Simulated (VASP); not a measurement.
# InAs (Pmma) in VASP: single point with PBE

Aim: the single point of InAs with PBE.

All numbers are computed with VASP 6.6.1; they aren't measurements. Logs are shortened: lines on timing, memory, paths and dates and some standing lists are left out, and cuts for length are marked.

## 1. The cell of the first run

Symmetry: Pmma, No. 51, orthorhombic system. The conventional cell has a = 8.016 Å, b = 5.687 Å, c = 4.242 Å, α = 90.00°, β = 90.00°, γ = 90.00°. In (site symmetry mm2) has 6 As at 2.85 to 2.92 Å within 3.8 Å. Within 3.6 Å of In (site symmetry 2/m) lie 6 As at 2.75 to 3.10 Å. Within 3.6 Å of As (site symmetry mm2) lie 6 In at 2.75 to 3.10 Å. As (site symmetry 2/m) has 6 In at 2.84 to 2.92 Å within 3.7 Å.

The cell was generated, and may not be a known phase.

## 2. Single point, PBE

Contents of INCAR:

```
ALGO = Normal
EDIFF = 1E-6
ENCUT = 520
GGA = PE
ISIF = 2
ISMEAR = 0
LASPH = True
LCHARG = False
LREAL = False
LWAVE = False
NBANDS = 46
NELM = 100
PREC = Accurate
SIGMA = 0.1
```

Contents of KPOINTS:

```
k-points
0
Gamma
  2 4 4
```

Contents of POSCAR:

```
InAs
1.0
    8.0160333561      0.0000000000      0.0000000000
    0.0000000000      5.6868732857      0.0000000000
    0.0000000000      0.0000000000      4.2417692364
In As
4 4
Direct
    0.7500000000      0.0000000000      0.4983321405
    0.0000000000      0.5000000000      0.0000000000
    0.2500000000      0.0000000000      0.5016678595
    0.5000000000      0.5000000000      0.0000000000
    0.7500000000      0.5000000000      0.5564079124
    0.0000000000      0.0000000000      0.0000000000
    0.2500000000      0.5000000000      0.4435920876
    0.5000000000      0.0000000000      0.0000000000
```

Potentials or basis: VASP PAW PBE potentials, release 64 (In_d, As).

The run is started by

```console
> cat potpaw_PBE.64/In_d/POTCAR potpaw_PBE.64/As/POTCAR > POTCAR
> mpirun -np 1 vasp_std > vasp.out
```

OUTCAR:

```text
EDIFF = 1E-6
   ENCUT = 520
   GGA = PE
   ISIF = 2
   ISMEAR = 0
   LASPH = True
   LREAL = False
   NELM = 100
   PREC = Accurate

 ion  position               nearest neighbor table
   1  0.750  0.000  0.498-   5 2.85   5 2.85   8 2.91   6 2.91   6 2.92   8 2.92   3 4.01   3 4.01

   2  0.000  0.500  0.000-   5 2.75   7 2.75   6 2.84   6 2.84   7 3.10   5 3.10   4 4.01   4 4.01

   3  0.250  0.000  0.502-   7 2.85   7 2.85   8 2.91   6 2.91   8 2.92   6 2.92   1 4.01   1 4.01

   4  0.500  0.500  0.000-   5 2.75   7 2.75   8 2.84   8 2.84   7 3.10   5 3.10   2 4.01   2 4.01

   5  0.750  0.500  0.556-   2 2.75   4 2.75   1 2.85   1 2.85   4 3.10   2 3.10
   6  0.000  0.000  0.000-   2 2.84   2 2.84   3 2.91   1 2.91   1 2.92   3 2.92
   7  0.250  0.500  0.444-   2 2.75   4 2.75   3 2.85   3 2.85   2 3.10   4 3.10
   8  0.500  0.000  0.000-   4 2.84   4 2.84   1 2.91   3 2.91   1 2.92   3 2.92

  LATTYP: Found a simple orthorhombic cell.
 ALAT       =     4.2417692364
 B/A-ratio  =     1.3406842685
 C/A-ratio  =     1.8897853488

  Lattice vectors:

 A1 = (   0.0000000000,   0.0000000000,  -4.2417692364)
 A2 = (   0.0000000000,   5.6868732857,   0.0000000000)
 A3 = (   8.0160333561,   0.0000000000,   0.0000000000)

Analysis of symmetry for initial positions (statically):
=====================================================================
 Subroutine PRICEL returns:
 Original cell was already a primitive cell.

 Routine SETGRP: Setting up the symmetry group for a
 simple orthorhombic supercell.

 Subroutine GETGRP returns: Found  8 space group operations
 (whereof  4 operations were pure point group operations)
 out of a pool of  8 trial point group operations.

The static configuration has the point symmetry C_2h.
 The point group associated with its full space group is D_2h.

Analysis of symmetry for dynamics (positions and initial velocities):
=====================================================================
 Subroutine PRICEL returns:
 Original cell was already a primitive cell.

 Routine SETGRP: Setting up the symmetry group for a
 simple orthorhombic supercell.

 Subroutine GETGRP returns: Found  8 space group operations
 (whereof  4 operations were pure point group operations)
 out of a pool of  8 trial point group operations.

The dynamic configuration has the point symmetry C_2h.
 The point group associated with its full space group is D_2h.

 Subroutine INISYM returns: Found  8 space group operations
 (whereof  4 operations are pure point group operations),
 and found     1 'primitive' translations

----------------------------------------------------------------------------------------

                                     Primitive cell

  volume of cell :     193.3660

  direct lattice vectors                    reciprocal lattice vectors
     8.016033356  0.000000000  0.000000000     0.124749980  0.000000000  0.000000000
     0.000000000  5.686873286  0.000000000     0.000000000  0.175843552  0.000000000
     0.000000000  0.000000000  4.241769236     0.000000000  0.000000000  0.235750684

  length of vectors
     8.016033356  5.686873286  4.241769236     0.124749980  0.175843552  0.235750684

  position of ions in fractional coordinates (direct lattice)
     0.750000000  0.000000000  0.498332140
     0.000000000  0.500000000  0.000000000
     0.250000000  0.000000000  0.501667860
     0.500000000  0.500000000  0.000000000
     0.750000000  0.500000000  0.556407912
     0.000000000  0.000000000  0.000000000
     0.250000000  0.500000000  0.443592088
     0.500000000  0.000000000  0.000000000

  ion indices of the primitive-cell ions
   primitive index   ion index
                 1           1
                 2           2
                 3           3
                 4           4
                 5           5
                 6           6
                 7           7
                 8           8

----------------------------------------------------------------------------------------

 KPOINTS: k-points

Automatic generation of k-mesh.
 Grid dimensions read from file:
 generate k-points for:    2    4    4

 Generating k-lattice:

  Cartesian coordinates                     Fractional coordinates (reciprocal lattice)
     0.062374990  0.000000000  0.000000000     0.500000000  0.000000000  0.000000000
     0.000000000  0.043960888  0.000000000     0.000000000  0.250000000  0.000000000
     0.000000000  0.000000000  0.058937671     0.000000000  0.000000000  0.250000000

  Length of vectors
     0.062374990  0.043960888  0.058937671

  Shift w.r.t. Gamma in fractional coordinates (k-lattice)
     0.000000000  0.000000000  0.000000000

 Subroutine IBZKPT returns following result:
 ===========================================

 Found     18 irreducible k-points:

 Following reciprocal coordinates:
            Coordinates               Weight
  0.000000  0.000000  0.000000      1.000000
  0.500000  0.000000  0.000000      1.000000
  0.000000  0.250000  0.000000      2.000000
  0.500000  0.250000  0.000000      2.000000
  0.000000  0.500000  0.000000      1.000000
  0.500000  0.500000  0.000000      1.000000
[... 10 lines left out ...]
  0.000000  0.500000  0.500000      1.000000
  0.500000  0.500000  0.500000      1.000000
   k-points           NKPTS =     18   k-points in BZ     NKDIM =     18   number of bands    NBANDS=     46
   number of dos      NEDOS =    301   number of ions     NIONS =      8
   total plane-waves  NPLWV =  80640
   dimension x,y,z NGX =    60 NGY =   42 NGZ =   32
   dimension x,y,z NGXF=   120 NGYF=   84 NGZF=   64
   ions per type =               4   4
   NGX,Y,Z   is equivalent  to a cutoff of  12.44, 12.28, 12.54 a.u.
   NGXF,Y,Z  is equivalent  to a cutoff of  24.89, 24.56, 25.08 a.u.
 SYSTEM =  unknown system
   PREC   = accura    normal or accurate (medium, high low for compatibility)
   ISTART =      0    job   : 0-new  1-cont  2-samecut
   ICHARG =      2    charge: 1-file 2-atom 10-const
   ISPIN  =      1    spin polarized calculation?
   LNONCOLLINEAR =      F non collinear calculations
   LSORBIT =      F    spin-orbit coupling
   LASPH  =      T    aspherical Exc in radial PAW
   ENCUT  =  520.0 eV  38.22 Ry    6.18 a.u.  14.90 10.57  7.89*2*pi/ulx,y,z
   NELM   =    100;   NELMIN=  2; NELMDL= -5     # of ELM steps
   EDIFF  = 0.1E-05   stopping-criterion for ELM
   LREAL  =      F    real-space projection
   EDIFFG = 0.1E-04   stopping-criterion for IOM
   NSW    =      0    number of steps for IOM
   IBRION =     -1    ionic relax: 0-MD 1-quasi-New 2-CG
   NFREE  =      0    steps in history (QN), initial steepest desc. (CG)
   ISIF   =      2    stress and relaxation
   ISYM   =      2    0-nonsym 1-usesym 2-fastsym
   POTIM  = 0.5000    time-step for ionic-motion
   TEBEG  =    0.0;   TEEND  =   0.0 temperature during run
   PSTRESS=    0.0 pullay stress
   NELECT =      72.0000    total number of electrons
   NUPDOWN=      -1.0000    fix difference up-down
   EMIN   =  10.00;   EMAX   =-10.00  energy-range for DOS
   EFERMI =   0.00;   METHOD = LEGACY
   ISMEAR =     0;   SIGMA  =   0.10  broadening in eV -4-tet -1-fermi 0-gaus
   EFERMI_NEDOS =   21; number of points for ismear=-14 and -15
   IALGO  =     38    algorithm
   IMIX   =      4    mixing-type and parameters
     AMIX     =   0.40;   BMIX     =  1.00
     AMIX_MAG =   1.60;   BMIX_MAG =  1.00
  volume/ion in A,a.u.               =      24.17       163.11
  Fermi-wavevector in a.u.,A,eV,Ry     =   1.177766  2.225655 18.873082  1.387132
  Thomas-Fermi vector in A             =   2.314107
   LORBIT       =      0    0 simple, 1 ext, 2 COOP (PROOUT), +10 PAW based schemes
   GGA     = PE    functional components
   LHFCALC =     F    Hartree Fock is set to
   AEXX    =    0.0000 exact exchange contribution
   IVDW    =     0    specifies the selected vdW correction
   LEPSILON=     F    determine dielectric tensor
   LRPA    =     F    only Hartree local field effects (RPA)
 non-spin polarized calculation
 Gauss-broadening in eV      SIGMA  =   0.10
  energy-cutoff  :      520.00
  volume of cell :      193.37
 maximum number of plane-waves:      5244
 NGX is ok and might be reduce to    60

 number of electron      72.0000007 magnetization

 Free energy of the ion-electron system (eV)
  ---------------------------------------------------
  ext. energy  EPLUGINS =         0.00000000
  ---------------------------------------------------
  free energy    TOTEN  =       -28.82913776 eV

  energy without entropy =      -28.81007287  energy(sigma->0) =      -28.81960532

 E-fermi :   5.8959     XC(G=0): -10.0183

 val. band max:        5.8771921063   @ k =   0.0000   0.0000   0.5000
 cond. band min:       5.9194203590   @ k =   0.0000   0.0000   0.2500
 fundamental gap:      0.0422282526
 Fermi energy:         5.8959265451

 k-point     1 :       0.0000    0.0000    0.0000
  band No.  band energies     occupation
      1      -8.8340      2.00000
      2      -8.6830      2.00000
      3      -8.6808      2.00000
      4      -8.6248      2.00000
      5      -8.6192      2.00000
      6      -8.6173      2.00000
[... 38 lines left out ...]
     45       9.9977      0.00000
     46      12.0421      0.00000

 k-point     2 :       0.5000    0.0000    0.0000
  band No.  band energies     occupation
      1      -8.7674      2.00000
      2      -8.7674      2.00000
      3      -8.6556      2.00000
      4      -8.6556      2.00000
      5      -8.5974      2.00000
      6      -8.5974      2.00000
[... 38 lines left out ...]
     45      11.2941      0.00000
     46      11.2941      0.00000

 k-point     3 :       0.0000    0.2500    0.0000
  band No.  band energies     occupation
      1      -8.7889      2.00000
      2      -8.6841      2.00000
      3      -8.6630      2.00000
      4      -8.6229      2.00000
      5      -8.6174      2.00000
      6      -8.6057      2.00000
[... 724 lines left out ...]
     45       9.9579      0.00000
     46      10.0313      0.00000

 k-point    18 :       0.5000    0.5000    0.5000
  band No.  band energies     occupation
      1      -8.7353      2.00000
      2      -8.7353      2.00000
      3      -8.6440      2.00000
      4      -8.6440      2.00000
      5      -8.6350      2.00000
      6      -8.6350      2.00000
[... 38 lines left out ...]
     45      11.8733      0.00000
     46      11.8814      0.00000

------------------------ aborting loop because EDIFF is reached ----------------------------------------

  FORCE on cell =-STRESS in cart. coord.  units (eV):
  Direction    XX          YY          ZZ          XY          YZ          ZX
  --------------------------------------------------------------------------------------
  -------------------------------------------------------------------------------------
  Total       -0.0622630      0.1525572      0.1428552      0.0000000      0.0000000      0.0000000
  in kB       -0.5158939      1.2640466      1.1836589      0.0000000      0.0000000      0.0000000
  external PRESSURE =       0.6439372 kB  Pullay stress =       0.0000000 kB

 VOLUME and BASIS-vectors are now :
 -----------------------------------------------------------------------------
  energy-cutoff  :      520.00
  volume of cell :      193.37
      direct lattice vectors                 reciprocal lattice vectors
     8.016033356  0.000000000  0.000000000     0.124749980  0.000000000  0.000000000
     0.000000000  5.686873286  0.000000000     0.000000000  0.175843552  0.000000000
     0.000000000  0.000000000  4.241769236     0.000000000  0.000000000  0.235750684

 POSITION                                       TOTAL-FORCE (eV/Angst)
 -----------------------------------------------------------------------------------
      6.01203      0.00000      2.11381         0.000000      0.000000     -0.008906
      0.00000      2.84344      0.00000        -0.000000      0.000000      0.000000
      2.00401      0.00000      2.12796        -0.000000      0.000000      0.008906
      4.00802      2.84344      0.00000        -0.000000      0.000000      0.000000
      6.01203      2.84344      2.36015        -0.000000     -0.000000     -0.018288
      0.00000      0.00000      0.00000        -0.000000      0.000000      0.000000
      2.00401      2.84344      1.88162        -0.000000      0.000000      0.018288
      4.00802      0.00000      0.00000        -0.000000      0.000000      0.000000
 -----------------------------------------------------------------------------------
    total drift:                                0.000000      0.000000     -0.000000

  FREE ENERGIE OF THE ION-ELECTRON SYSTEM (eV)
  ---------------------------------------------------
  free  energy   TOTEN  =       -28.8291377599 eV

  energy  without entropy=      -28.8100728714  energy(sigma->0) =      -28.81960532
```

Wall time 71 s (1 thread of Intel Xeon 6975P-C (Granite Rapids), shared host); peak memory 0.33 GiB.

What came out:

- Free energy: -28.8291 eV
- Pressure: 0.1 GPa
- Largest force: 0.018 eV/Å
- Band gap on the k mesh: zero (bands 36 and 37 overlap by 0.64 eV)

Forces on the atoms (eV/Å):
```
In   0.000  0.000 -0.009
In   0.000  0.000  0.000
In   0.000  0.000  0.009
In   0.000  0.000  0.000
As   0.000  0.000 -0.018
As   0.000  0.000  0.000
As   0.000  0.000  0.018
As   0.000  0.000  0.000
```

Levels at points of the mesh, in eV from the Fermi level:
```tsv
k point	band 33	band 34	band 35	band 36	band 37	band 38	band 39	band 40
(0.00, 0.00, 0.00)	-0.90	-0.58	-0.49	-0.39	-0.38	0.09	1.39	1.42
(0.50, 0.00, 0.00)	-1.09	-1.09	-0.76	-0.76	0.22	0.22	2.00	2.00
(0.00, 0.50, 0.00)	-0.32	-0.09	0.13	0.13	0.74	1.02	1.57	1.76
(0.50, 0.50, 0.00)	-0.65	-0.65	-0.54	-0.54	1.58	1.58	1.71	1.71
(0.00, 0.00, 0.50)	-2.36	-2.21	-2.14	-2.14	-0.02	0.16	1.98	1.98
(0.50, 0.00, 0.50)	-2.43	-2.43	-2.33	-2.33	0.12	0.12	0.45	0.45
(0.00, 0.50, 0.50)	0.18	0.21	0.24	0.26	1.57	2.20	2.39	2.85
(0.50, 0.50, 0.50)	-1.51	-1.51	-1.44	-1.44	2.01	2.01	2.12	2.12
```

Caveat: the k points lie up to 0.39 Å⁻¹ apart, too coarse for converged energies and pressures of a metal; semilocal functionals underestimate gaps, and a narrow one can read as zero; spin-orbit coupling is left out, which moves the levels of the heavy elements.

The gap in the log of VASP goes by the Fermi energy; the results here count the filled bands.